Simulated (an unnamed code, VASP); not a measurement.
Two plane-wave programs on CoO

The input INCAR:

```
PREC     = Accurate       # precision mode
ENCUT    = 520            # plane-wave cutoff, eV
EDIFF    = 1E-6           # SCF threshold, eV
ISMEAR   = 0              # smearing method
SIGMA    = 0.15           # smearing width, eV
LREAL    = F              # projectors in reciprocal space
LASPH    = T              # aspherical terms in the spheres
NELM     = 150            # most SCF steps
ALGO     = Fast           # electronic algorithm
ISIF     = 2              # what is computed and relaxed
LWAVE    = F              # write WAVECAR
LCHARG   = F              # write CHGCAR
ISPIN    = 2              # spin polarisation
MAGMOM   = 2.57 2.57 0.32 0.32 # initial moments
LORBIT   = 11             # projections on sites
LMAXMIX  = 4              # l up to which the mixer works
GGA      = PS             # functional
NBANDS   = 27             # bands
KPAR     = 4
```

Contents of KPOINTS:

```
regular mesh
0
Gamma
  20 20 14
```

Contents of POSCAR:

```
CoO
1.0
    0.0000000000     -2.0834561500     -2.0834561500
    0.0000000000      2.0834561500     -2.0834561500
    4.1669122999      0.0000000000      0.0000000000
Co O
2 2
Direct
    0.5000000000      0.5000000000      0.5000000000
    0.0000000000      0.0000000000      0.0000000000
    0.5000000000      0.5000000000      0.0000000000
    1.0000000000      0.0000000000      0.5000000000
```

Input for the unnamed code:

```yaml
crystal:
  lattice:
    - [0.0, -2.08345615, -2.08345615]
    - [0.0, 2.08345615, -2.08345615]
    - [4.1669122999, 0.0, 0.0]
  atoms:
    - { symbol: Co, position: [0.5, 0.5, 0.5], spin: 2.57 }
    - { symbol: Co, position: [0.0, 0.0, 0.0], spin: 2.57 }
    - { symbol: O, position: [0.5, 0.5, 0.0], spin: 0.32 }
    - { symbol: O, position: [1.0, 0.0, 0.5], spin: 0.32 }
basis:
  ecutwfc: 420
kpoints:
  mp_grid: { grid: [20, 20, 14] }
hamiltonian:
  xc: pbesol
scf:
  occupations: { method: gaussian, width: 0.15 }
output:
  forces: true
  stress: true
  eigenvalues: true
  populations: true
  write_density: true
  write_potential: true
  elf: true
  volumetric_format: npy
magnetization:
  spin_polarized: true
```

Alike in both runs: task single point; functional PBEsol; k mesh 20 × 20 × 14; occupations gaussian, width 0.15 eV; collinear spin.

```csv
,VASP,unnamed code
version,VASP 6.6.1,unnamed code
potentials or method,"VASP PAW PBE potentials, release 64 (Co, O)","scalar-relativistic, plane waves, PAW"
plane-wave cutoff (eV),520,420
valence electrons in the cell,30,46
```

The unnamed code gave:

| Item | Value |
| --- | --- |
| gap on the k mesh at the Fermi level (eV) | none |
| pressure (GPa) | 0.1 |
| net moment per atom (μB) | 1.37 |
| size of the moment on the site where the two differ most (μB) | 2.33 |

Task: What did VASP give for the same quantities?

Result: gap on the k mesh at the Fermi level (eV): none; pressure (GPa): -0.8; net moment per atom (μB): 1.34; size of the moment on the site where the two differ most (μB): 2.38.

VASP's potentials were made for PBE, not for PBEsol. Site moments also hang on the region over which each program counts them. A gap of «none» marks a metal or a gap that the smearing closes. With one functional, cell and mesh, what is left measures potentials, basis and numerics. VASP's potentials hold 30 valence electrons a cell and the unnamed code's 46, so a difference there can come from the potentials and not from the codes.

How long it took:

- unnamed code: 52 s of wall time on 2 threads of a virtual AMD Turin (Zen 5), started by `dft run input.yaml --threads 2 --pin off --max-ram 5120MiB --backend cpu --events-out ev --progress --plain --runs-dir out`.

Each time is that of a single run on a host shared with other jobs, which can slow it. A time includes anything else that the run computed. The unnamed code was a development build. These times show the scale of the cost.
